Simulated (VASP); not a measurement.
# BaTe (Immm) in VASP: notebook, part 2 of 2

VASP 6.6.1. The steps go on from the part before.

**3. Single point, r2SCAN (shear xy strain +5.8%)**

POSCAR reads:

```
BaTe
1.0
    0.1024392185      3.5323868441      3.5323868441
    3.5323868441      0.1024392185      3.5323868441
    3.6348260626      3.6348260626      0.0000000000
Ba Te
1 1
Direct
    0.0000000000      0.0000000000      0.0000000000
    0.5000000000      0.5000000000      0.5000000000
```

INCAR.step1 reads:

```
SYSTEM = BaTe
PREC = Accurate ; ENCUT = 520
ISMEAR = 0 ; SIGMA = 0.01
LREAL = .FALSE. ; LASPH = .TRUE.
NELM = 100 ; NBANDS = 15
GGA = PE ; ALGO = Normal
EDIFF = 1E-4 ; LWAVE = .TRUE.
LCHARG = .FALSE.
```

INCAR.step2 reads:

```
SYSTEM = BaTe
PREC = Accurate ; ENCUT = 520
EDIFF = 1E-6 ; ISMEAR = 0
SIGMA = 0.01 ; LREAL = .FALSE.
LASPH = .TRUE. ; NELM = 100
ALGO = Normal ; ISIF = 2
LWAVE = .FALSE. ; LCHARG = .FALSE.
METAGGA = R2SCAN ; LMIXTAU = .TRUE.
NBANDS = 15 ; ISTART = 1
```

KPOINTS reads:

```
regular mesh
0
G
  6 6 6
  0 0 0
```

Potentials or basis: VASP PAW PBE potentials, release 64 (Ba_sv, Te).

Command:

```console
> cat potpaw_PBE.64/Ba_sv/POTCAR potpaw_PBE.64/Te/POTCAR > POTCAR
> cp INCAR.step1 INCAR
> mpirun -np 1 vasp_std > vasp.out
> cp INCAR.step2 INCAR
> mpirun -np 1 vasp_std > vasp.out
```

OUTCAR:

```text
SYSTEM = BaTe
   PREC = Accurate
   ENCUT = 520
   EDIFF = 1E-6
   ISMEAR = 0
   LREAL = .FALSE.
   LASPH = .TRUE.
   NELM = 100
   ISIF = 2
   METAGGA = R2SCAN
   ISTART = 1

 ion  position               nearest neighbor table
   1  0.000  0.000  0.000-   2 3.53   2 3.53   2 3.53   2 3.53   2 3.53   2 3.53
   2  0.500  0.500  0.500-   1 3.53   1 3.53   1 3.53   1 3.53   1 3.53   1 3.53

  LATTYP: Found a body centered orthorhombic cell.
 ALAT       =     4.8506784504
 B/A-ratio  =     1.0597322348
 C/A-ratio  =     1.4564506307

  Lattice vectors:

 A1 = (   3.5323868441,   0.1024392185,  -3.5323868441)
 A2 = (  -3.5323868441,  -0.1024392185,  -3.5323868441)
 A3 = (   0.1024392185,   3.5323868441,   3.5323868441)

Analysis of symmetry for initial positions (statically):
=====================================================================
 Subroutine PRICEL returns:
 Original cell was already a primitive cell.

 Routine SETGRP: Setting up the symmetry group for a
 body centered orthorhombic supercell.

 Subroutine GETGRP returns: Found  8 space group operations
 (whereof  8 operations were pure point group operations)
 out of a pool of  8 trial point group operations.

The static configuration has the point symmetry D_2h.

Analysis of symmetry for dynamics (positions and initial velocities):
=====================================================================
 Subroutine PRICEL returns:
 Original cell was already a primitive cell.

 Routine SETGRP: Setting up the symmetry group for a
 body centered orthorhombic supercell.

 Subroutine GETGRP returns: Found  8 space group operations
 (whereof  8 operations were pure point group operations)
 out of a pool of  8 trial point group operations.

The dynamic configuration has the point symmetry D_2h.

 Subroutine INISYM returns: Found  8 space group operations
 (whereof  8 operations are pure point group operations),
 and found     1 'primitive' translations

----------------------------------------------------------------------------------------

                                     Primitive cell

  volume of cell :      88.0784

  direct lattice vectors                    reciprocal lattice vectors
     0.102439218  3.532386844  3.532386844    -0.145774821  0.145774821  0.141547351
     3.532386844  0.102439218  3.532386844     0.145774821 -0.145774821  0.141547351
     3.634826063  3.634826063  0.000000000     0.137558164  0.137558164 -0.141547351

  length of vectors
     4.996599586  4.996599586  5.140420315     0.250072488  0.250072488  0.240582937

  position of ions in fractional coordinates (direct lattice)
     0.000000000  0.000000000  0.000000000
     0.500000000  0.500000000  0.500000000

  ion indices of the primitive-cell ions
   primitive index   ion index
                 1           1
                 2           2

----------------------------------------------------------------------------------------

 KPOINTS: regular mesh

Automatic generation of k-mesh.
 Grid dimensions read from file:
 generate k-points for:    6    6    6

 Generating k-lattice:

  Cartesian coordinates                     Fractional coordinates (reciprocal lattice)
    -0.024295803  0.024295803  0.023591225     0.166666667  0.000000000  0.000000000
     0.024295803 -0.024295803  0.023591225     0.000000000  0.166666667  0.000000000
     0.022926361  0.022926361 -0.023591225     0.000000000  0.000000000  0.166666667

  Length of vectors
     0.041678748  0.041678748  0.040097156

  Shift w.r.t. Gamma in fractional coordinates (k-lattice)
     0.000000000  0.000000000  0.000000000

 Subroutine IBZKPT returns following result:
 ===========================================

 Found     46 irreducible k-points:

 Following reciprocal coordinates:
            Coordinates               Weight
  0.000000  0.000000  0.000000      1.000000
  0.166667  0.000000  0.000000      4.000000
  0.333333  0.000000  0.000000      4.000000
  0.500000  0.000000  0.000000      2.000000
  0.166667  0.166667  0.000000      2.000000
  0.333333  0.166667  0.000000      4.000000
[... 16 lines left out ...]
 -0.166667  0.333333  0.166667      4.000000
  0.500000  0.500000  0.166667      4.000000
 [... further k-points ...]
   k-points           NKPTS =     46   k-points in BZ     NKDIM =     46   number of bands    NBANDS=     15
   number of dos      NEDOS =    301   number of ions     NIONS =      2
   total plane-waves  NPLWV =  64000
   dimension x,y,z NGX =    40 NGY =   40 NGZ =   40
   dimension x,y,z NGXF=    80 NGYF=   80 NGZF=   80
   ions per type =               1   1
   NGX,Y,Z   is equivalent  to a cutoff of  13.31, 13.31, 12.94 a.u.
   NGXF,Y,Z  is equivalent  to a cutoff of  26.62, 26.62, 25.87 a.u.
 SYSTEM =  BaTe
   PREC   = accura    normal or accurate (medium, high low for compatibility)
   ISTART =      1    job   : 0-new  1-cont  2-samecut
   ICHARG =      0    charge: 1-file 2-atom 10-const
   ISPIN  =      1    spin polarized calculation?
   LNONCOLLINEAR =      F non collinear calculations
   LSORBIT =      F    spin-orbit coupling
   LASPH  =      T    aspherical Exc in radial PAW
   ENCUT  =  520.0 eV  38.22 Ry    6.18 a.u.   9.29  9.29  9.56*2*pi/ulx,y,z
   NELM   =    100;   NELMIN=  2; NELMDL=  0     # of ELM steps
   EDIFF  = 0.1E-05   stopping-criterion for ELM
   LREAL  =      F    real-space projection
[... 7 lines left out ...]
   TEBEG  =    0.0;   TEEND  =   0.0 temperature during run
   PSTRESS=    0.0 pullay stress
   NELECT =      16.0000    total number of electrons
   NUPDOWN=      -1.0000    fix difference up-down
   EMIN   =  10.00;   EMAX   =-10.00  energy-range for DOS
   EFERMI =   0.00;   METHOD = LEGACY
   ISMEAR =     0;   SIGMA  =   0.01  broadening in eV -4-tet -1-fermi 0-gaus
   EFERMI_NEDOS =   21; number of points for ismear=-14 and -15
   IALGO  =     38    algorithm
   IMIX   =      4    mixing-type and parameters
     AMIX     =   0.40;   BMIX     =  1.00
     AMIX_MAG =   1.60;   BMIX_MAG =  1.00
  volume/ion in A,a.u.               =      44.04       297.19
  Fermi-wavevector in a.u.,A,eV,Ry     =   0.927168  1.752093 11.696115  0.859640
  Thomas-Fermi vector in A             =   2.053209
   LORBIT       =      0    0 simple, 1 ext, 2 COOP (PROOUT), +10 PAW based schemes
   METAGGA = R2SCAN    functional components
   LHFCALC =     F    Hartree Fock is set to
   AEXX    =    0.0000 exact exchange contribution
   IVDW    =     0    specifies the selected vdW correction
   LEPSILON=     F    determine dielectric tensor
   LRPA    =     F    only Hartree local field effects (RPA)
 non-spin polarized calculation
 Gauss-broadening in eV      SIGMA  =   0.01
  energy-cutoff  :      520.00
  volume of cell :       88.08
 maximum number of plane-waves:      2389
 NGX is ok and might be reduce to    40

 number of electron      16.0000000 magnetization

 Free energy of the ion-electron system (eV)
  ---------------------------------------------------
  ext. energy  EPLUGINS =         0.00000000
  ---------------------------------------------------
  free energy    TOTEN  =       -56.01706047 eV

  energy without entropy =      -56.01706047  energy(sigma->0) =      -56.01706047

 E-fermi :   2.1049     XC(G=0):  -8.5185

 val. band max:        2.0120908454   @ k =   0.0000   0.0000   0.0000
 cond. band min:       3.8231788822   @ k =   0.5000   0.5000   0.0000
 fundamental gap:      1.8110880368
 Fermi energy:         2.1049195127

 k-point     1 :       0.0000    0.0000    0.0000
  band No.  band energies     occupation
      1     -25.9920      2.00000
      2     -10.7150      2.00000
      3     -10.7126      2.00000
      4     -10.7097      2.00000
      5      -7.8514      2.00000
      6       1.8147      2.00000
      7       1.8985      2.00000
      8       2.0121      2.00000
      9       5.0665      0.00000
     10       5.1024      0.00000
     11       5.4580      0.00000
     12       5.5058      0.00000
     13       5.9344      0.00000
     14       5.9359      0.00000
     15       9.4032      0.00000
[... 397 lines left out ...]
 k-point    24 :       0.5000    0.5000    0.1667
  band No.  band energies     occupation
      1     -25.9774      2.00000
      2     -10.9165      2.00000
      3     -10.8085      2.00000
      4     -10.7693      2.00000
      5      -7.5175      2.00000
      6       0.5989      2.00000
      7       1.0491      2.00000
      8       1.4728      2.00000
      9       4.3650      0.00000
     10       7.2687      0.00000
     11       7.5213      0.00000
     12       7.7706      0.00000
     13       7.8216      0.00000
     14       8.2113      0.00000
     15      10.0106      0.00000

 [... further k-points ...]
[... 5 lines left out ...]
  --------------------------------------------------------------------------------------
  -------------------------------------------------------------------------------------
  Total        0.1681397      0.1681397      0.1423681     -0.3873957      0.0000000      0.0000000
  in kB        3.0585205      3.0585205      2.5897259     -7.0468658      0.0000000      0.0000000
  external PRESSURE =       2.9022556 kB  Pullay stress =       0.0000000 kB

 VOLUME and BASIS-vectors are now :
 -----------------------------------------------------------------------------
  energy-cutoff  :      520.00
  volume of cell :       88.08
      direct lattice vectors                 reciprocal lattice vectors
     0.102439218  3.532386844  3.532386844    -0.145774821  0.145774821  0.141547351
     3.532386844  0.102439218  3.532386844     0.145774821 -0.145774821  0.141547351
     3.634826063  3.634826063  0.000000000     0.137558164  0.137558164 -0.141547351

 POSITION                                       TOTAL-FORCE (eV/Angst)
 -----------------------------------------------------------------------------------
      0.00000      0.00000      0.00000        -0.000000     -0.000000      0.000000
      3.63483      3.63483      3.53239         0.000000      0.000000     -0.000000
 -----------------------------------------------------------------------------------
    total drift:                                0.000000     -0.000000     -0.000000

  FREE ENERGIE OF THE ION-ELECTRON SYSTEM (eV)
  ---------------------------------------------------
  free  energy   TOTEN  =       -56.0170604702 eV

  energy  without entropy=      -56.0170604702  energy(sigma->0) =      -56.01706047
```

It took 8.7 min on 1 thread of Intel Xeon 8259CL, shared host; peak memory 0.29 GiB.

What came out:

```yaml
Free_energy: -56.0171 eV
Pressure: 0.3 GPa
Band_gap_on_the_k_mesh: 1.81 eV (least direct gap 2.17 eV)
```

Levels at points of the mesh, in eV from the valence-band top:
| k point | band 4 | band 5 | band 6 | band 7 | band 8 | band 9 | band 10 | band 11 | band 12 | band 13 |
| --- | --- | --- | --- | --- | --- | --- | --- | --- | --- | --- |
| (0.00, 0.00, 0.00) | -12.72 | -9.86 | -0.20 | -0.11 | 0.00 | 3.05 | 3.09 | 3.45 | 3.49 | 3.92 |
| (0.50, 0.00, 0.00) | -12.73 | -9.16 | -2.24 | -1.33 | -1.17 | 4.46 | 4.99 | 5.17 | 5.58 | 7.09 |
| (0.50, 0.50, 0.00) | -12.80 | -9.65 | -1.25 | -0.62 | -0.36 | 1.81 | 4.80 | 5.13 | 5.98 | 6.03 |
| (0.00, 0.00, 0.50) | -12.73 | -9.17 | -2.28 | -1.18 | -1.00 | 4.54 | 4.78 | 5.26 | 5.31 | 7.21 |
| (0.50, 0.00, 0.50) | -12.79 | -9.65 | -1.25 | -0.50 | -0.49 | 1.82 | 4.76 | 5.06 | 5.89 | 6.04 |

Caveat: the cell differs from its parent crystal (shear xy strain +5.8%); the PAW data sets were made with another functional, which shifts forces and pressure a little; spin-orbit coupling is left out, which moves the levels of the heavy elements.
